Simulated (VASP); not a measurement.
# RhN (Pm-3m) in VASP: single point with PBE

Aim: the single point of RhN with PBE.

Program: VASP 6.6.1. These are calculated values, not measurements. Logs are shortened: lines on timing, memory, paths and dates and some standing lists are left out, and cuts for length are marked.

## Step 1: The cell of the first run

Symmetry: Pm-3m, No. 221, cubic system. Conventional cell: a = 2.666 Å, b = 2.666 Å, c = 2.666 Å, α = 90.00°, β = 90.00°, γ = 90.00°. Within 3.1 Å of Rh (site symmetry m-3m) lie 8 N at 2.31 Å and 6 Rh at 2.67 Å. N (site symmetry m-3m) has 8 Rh at 2.31 Å and 6 N at 2.67 Å within 3.1 Å.

## Step 2: Single point, PBE

File INCAR:

```
SYSTEM = RhN
PREC = Accurate
ENCUT = 600
EDIFF = 1E-6
ISMEAR = -1
SIGMA = 0.05
LREAL = .False.
LASPH = .True.
NELM = 120
ALGO = Normal
ISIF = 2
LWAVE = .False.
LCHARG = .False.
GGA = PE
NBANDS = 17
GGA_COMPAT = .False.
```

File KPOINTS:

```
regular mesh
0
Gamma
  10 10 10
  0 0 0
```

File POSCAR:

```
RhN
1.0
    2.6663967600      0.0000000000      0.0000000000
    0.0000000000      2.6663967600      0.0000000000
    0.0000000000      0.0000000000      2.6663967600
Rh N
1 1
Direct
    0.0000000000      0.0000000000      0.0000000000
    0.5000000000      0.5000000000      0.5000000000
```

Potentials or basis: VASP PAW PBE potentials, release 64 (Rh_pv, N).

Started as:

```sh
> cat potpaw_PBE.64/Rh_pv/POTCAR potpaw_PBE.64/N/POTCAR > POTCAR
> mpirun -np 1 vasp_std > vasp.out
```

OUTCAR:

```text
SYSTEM = RhN
   PREC = Accurate
   ENCUT = 600
   EDIFF = 1E-6
   ISMEAR = -1
   LREAL = .False.
   LASPH = .True.
   NELM = 120
   ISIF = 2
   GGA = PE

 ion  position               nearest neighbor table
   1  0.000  0.000  0.000-   2 2.31   2 2.31   2 2.31   2 2.31   2 2.31   2 2.31   2 2.31   2 2.31

   2  0.500  0.500  0.500-   1 2.31   1 2.31   1 2.31   1 2.31   1 2.31   1 2.31   1 2.31   1 2.31

  LATTYP: Found a simple cubic cell.
 ALAT       =     2.6663967600

  Lattice vectors:

 A1 = (   2.6663967600,   0.0000000000,   0.0000000000)
 A2 = (   0.0000000000,   2.6663967600,   0.0000000000)
 A3 = (   0.0000000000,   0.0000000000,   2.6663967600)

Analysis of symmetry for initial positions (statically):
=====================================================================
 Subroutine PRICEL returns:
 Original cell was already a primitive cell.

 Routine SETGRP: Setting up the symmetry group for a
 simple cubic supercell.

 Subroutine GETGRP returns: Found 48 space group operations
 (whereof 48 operations were pure point group operations)
 out of a pool of 48 trial point group operations.

The static configuration has the point symmetry O_h .

Analysis of symmetry for dynamics (positions and initial velocities):
=====================================================================
 Subroutine PRICEL returns:
 Original cell was already a primitive cell.

 Routine SETGRP: Setting up the symmetry group for a
 simple cubic supercell.

 Subroutine GETGRP returns: Found 48 space group operations
 (whereof 48 operations were pure point group operations)
 out of a pool of 48 trial point group operations.

The dynamic configuration has the point symmetry O_h .

 Subroutine INISYM returns: Found 48 space group operations
 (whereof 48 operations are pure point group operations),
 and found     1 'primitive' translations

----------------------------------------------------------------------------------------

                                     Primitive cell

  volume of cell :      18.9572

  direct lattice vectors                    reciprocal lattice vectors
     2.666396760  0.000000000  0.000000000     0.375037959  0.000000000  0.000000000
     0.000000000  2.666396760  0.000000000     0.000000000  0.375037959  0.000000000
     0.000000000  0.000000000  2.666396760     0.000000000  0.000000000  0.375037959

[... 74 lines left out ...]
   PREC   = accura    normal or accurate (medium, high low for compatibility)
   ISTART =      0    job   : 0-new  1-cont  2-samecut
   ICHARG =      2    charge: 1-file 2-atom 10-const
   ISPIN  =      1    spin polarized calculation?
   LNONCOLLINEAR =      F non collinear calculations
   LSORBIT =      F    spin-orbit coupling
   LASPH  =      T    aspherical Exc in radial PAW
   ENCUT  =  600.0 eV  44.10 Ry    6.64 a.u.   5.33  5.33  5.33*2*pi/ulx,y,z
   NELM   =    120;   NELMIN=  2; NELMDL= -5     # of ELM steps
   EDIFF  = 0.1E-05   stopping-criterion for ELM
   LREAL  =      F    real-space projection
   EDIFFG = 0.1E-04   stopping-criterion for IOM
   NSW    =      0    number of steps for IOM
   IBRION =     -1    ionic relax: 0-MD 1-quasi-New 2-CG
   NFREE  =      0    steps in history (QN), initial steepest desc. (CG)
   ISIF   =      2    stress and relaxation
   ISYM   =      2    0-nonsym 1-usesym 2-fastsym
   POTIM  = 0.5000    time-step for ionic-motion
   TEBEG  =    0.0;   TEEND  =   0.0 temperature during run
   PSTRESS=    0.0 pullay stress
   NELECT =      20.0000    total number of electrons
   NUPDOWN=      -1.0000    fix difference up-down
   EMIN   =  10.00;   EMAX   =-10.00  energy-range for DOS
   EFERMI =   0.00;   METHOD = LEGACY
   ISMEAR =    -1;   SIGMA  =   0.05  broadening in eV -4-tet -1-fermi 0-gaus
   EFERMI_NEDOS =   21; number of points for ismear=-14 and -15
   IALGO  =     38    algorithm
   IMIX   =      4    mixing-type and parameters
     AMIX     =   0.40;   BMIX     =  1.00
     AMIX_MAG =   1.60;   BMIX_MAG =  1.00
  volume/ion in A,a.u.               =       9.48        63.96
  Fermi-wavevector in a.u.,A,eV,Ry     =   1.666582  3.149384 37.790128  2.777496
  Thomas-Fermi vector in A             =   2.752753
   LORBIT       =      0    0 simple, 1 ext, 2 COOP (PROOUT), +10 PAW based schemes
   GGA     = PE    functional components
   LHFCALC =     F    Hartree Fock is set to
   AEXX    =    0.0000 exact exchange contribution
   IVDW    =     0    specifies the selected vdW correction
   LEPSILON=     F    determine dielectric tensor
   LRPA    =     F    only Hartree local field effects (RPA)
 non-spin polarized calculation
  energy-cutoff  :      600.00
  volume of cell :       18.96
 maximum number of plane-waves:       655
 NGX is ok and might be reduce to    24

 number of electron      19.9999999 magnetization

 Free energy of the ion-electron system (eV)
  ---------------------------------------------------
  ext. energy  EPLUGINS =         0.00000000
  ---------------------------------------------------
  free energy    TOTEN  =       -12.97798510 eV

  energy without entropy =      -12.96705761  energy(sigma->0) =      -12.97252136

 E-fermi :  11.8316     XC(G=0): -14.1821

 val. band max:       11.8239513238   @ k =   0.2000   0.2000   0.0000
 cond. band min:      11.9580688722   @ k =   0.5000   0.4000   0.4000
 fundamental gap:      0.1341175483
 Fermi energy:        11.8316393676

 k-point     1 :       0.0000    0.0000    0.0000
  band No.  band energies     occupation
      1     -35.1816      2.00000
      2     -35.1816      2.00000
      3     -35.1816      2.00000
      4      -5.5379      2.00000
      5       6.1909      2.00000
      6       6.1909      2.00000
[... 457 lines left out ...]
      4      -4.1185      2.00000
      5       4.7578      2.00000
      6       6.5669      2.00000
[... 9 lines left out ...]
     16      30.0496      0.00000
     17      30.4431      0.00000

 [... further k-points ...]
[... 5 lines left out ...]
  --------------------------------------------------------------------------------------
  -------------------------------------------------------------------------------------
  Total        1.6730854      1.6730854      1.6730854     -0.0000000     -0.0000000      0.0000000
  in kB      141.4016166    141.4016166    141.4016166     -0.0000000     -0.0000000      0.0000000
  external PRESSURE =     141.4016166 kB  Pullay stress =       0.0000000 kB

 VOLUME and BASIS-vectors are now :
 -----------------------------------------------------------------------------
  energy-cutoff  :      600.00
  volume of cell :       18.96
      direct lattice vectors                 reciprocal lattice vectors
     2.666396760  0.000000000  0.000000000     0.375037959  0.000000000  0.000000000
     0.000000000  2.666396760  0.000000000     0.000000000  0.375037959  0.000000000
     0.000000000  0.000000000  2.666396760     0.000000000  0.000000000  0.375037959

 POSITION                                       TOTAL-FORCE (eV/Angst)
 -----------------------------------------------------------------------------------
      0.00000      0.00000      0.00000         0.000000      0.000000      0.000000
      1.33320      1.33320      1.33320         0.000000      0.000000      0.000000
 -----------------------------------------------------------------------------------
    total drift:                                0.000000      0.000000     -0.000000

  FREE ENERGIE OF THE ION-ELECTRON SYSTEM (eV)
  ---------------------------------------------------
  free  energy   TOTEN  =       -12.9779850959 eV

  energy  without entropy=      -12.9670576148  energy(sigma->0) =      -12.97252136
```

It took 13 s on 1 thread of Intel Xeon 8481C, shared host; peak memory 0.15 GiB.

Results:

| Quantity | Value |
| --- | --- |
| Free energy | -12.9780 eV |
| Pressure | 14.1 GPa |
| Band gap on the k mesh | zero (bands 10 and 11 overlap by 3.92 eV) |

Levels at points of the mesh, in eV from the Fermi level:
| k point | band 7 | band 8 | band 9 | band 10 | band 11 | band 12 | band 13 | band 14 |
| --- | --- | --- | --- | --- | --- | --- | --- | --- |
| (0.00, 0.00, 0.00) | -1.72 | -1.72 | -1.72 | -0.89 | -0.89 | -0.89 | 4.17 | 17.34 |
| (0.50, 0.00, 0.00) | -4.73 | -4.73 | -0.67 | 0.32 | 2.51 | 2.51 | 8.88 | 11.21 |
| (0.50, 0.50, 0.00) | -4.55 | -2.38 | -2.38 | -1.45 | -0.77 | 0.53 | 8.77 | 13.27 |
| (0.50, 0.50, 0.50) | -8.42 | 0.64 | 0.64 | 3.03 | 3.03 | 3.03 | 7.81 | 7.81 |

Caveat: the cell stands under pressure.

The gap in the log of VASP goes by the Fermi energy; the results here count the filled bands.